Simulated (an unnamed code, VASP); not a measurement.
**Ti in VASP and in the unnamed code**

File POSCAR:

```
Ti
1.0
   -1.4620383950      1.4620383950      2.0673222905
    1.4620383950     -1.4620383950      2.0673222905
    1.4620383950      1.4620383950     -2.0673222905
Ti
1
Direct
    0.0000000000      0.0000000000      0.0000000000
```

The input INCAR.step1:

```
SYSTEM = Ti
PREC = Accurate
ENCUT = 520
ISMEAR = 0
SIGMA = 0.15
LREAL = .False.
LASPH = .True.
NELM = 100
NBANDS = 12
GGA = PE
ALGO = Normal
EDIFF = 1E-4
LWAVE = .True.
LCHARG = .False.
```

INCAR.step2

```
SYSTEM = Ti
PREC = Accurate
ENCUT = 520
EDIFF = 1E-7
ISMEAR = 0
SIGMA = 0.15
LREAL = .False.
LASPH = .True.
NELM = 100
ALGO = Normal
ISIF = 2
LWAVE = .False.
LCHARG = .False.
METAGGA = R2SCAN
LMIXTAU = .True.
NBANDS = 12
ISTART = 1
```

The input KPOINTS:

```
regular mesh
0
Gamma
  22 22 22
  0 0 0
```

Input for the unnamed code:

```yaml
crystal:
  lattice:
    - [-1.462038395, 1.462038395, 2.0673222905]
    - [1.462038395, -1.462038395, 2.0673222905]
    - [1.462038395, 1.462038395, -2.0673222905]
  atoms:
    - { symbol: Ti, position: [0.0, 0.0, 0.0] }
basis:
  ecutwfc: 500
kpoints:
  mp_grid: { grid: [22, 22, 22] }
hamiltonian:
  xc: r2scan
scf:
  occupations: { method: gaussian, width: 0.15 }
output:
  forces: true
  stress: true
  eigenvalues: true
```

Alike in both runs: task single point; functional r2SCAN; k mesh 22 × 22 × 22; occupations gaussian, width 0.15 eV; no spin polarisation.

|  | VASP | unnamed code |
| --- | --- | --- |
| version | VASP 6.6.1 | unnamed code |
| potentials or method | VASP PAW PBE potentials, release 64 (Ti_sv) | scalar-relativistic, plane waves, PAW |
| plane-wave cutoff (eV) | 520 | 500 |
| valence electrons in the cell | 12 | 12 |

|  | VASP | unnamed code | unnamed code less VASP |
| --- | --- | --- | --- |
| gap on the k mesh at the Fermi level (eV) | none | none | - |
| pressure (GPa) | -1.5 | -1.9 | -0.38 |

VASP's potentials were made for PBE, not for r2SCAN. A gap of «none» marks a metal or a gap that the smearing closes. The functional is the same, so the differences come from potentials, cutoffs and numerics.

How long it took:

|  | VASP | unnamed code |
| --- | --- | --- |
| wall time | not given | 36 s |
| run on | 1 core | 1 thread |
| processor | Intel Xeon 6975P-C (Granite Rapids) | Intel Xeon at 2.5 GHz (Skylake/Cascade Lake) |
| launch command | `mpirun -np 1 vasp_std > vasp.out` | `dft run input.yaml --threads 1 --pin off --max-ram 2560MiB --backend cpu --events-out ev --progress --plain --runs-dir out` |

Each run was timed once on a host shared with other jobs, which can slow it. A run may also have computed things that aren't shown. The unnamed code was a development build. These times show the scale of the cost.
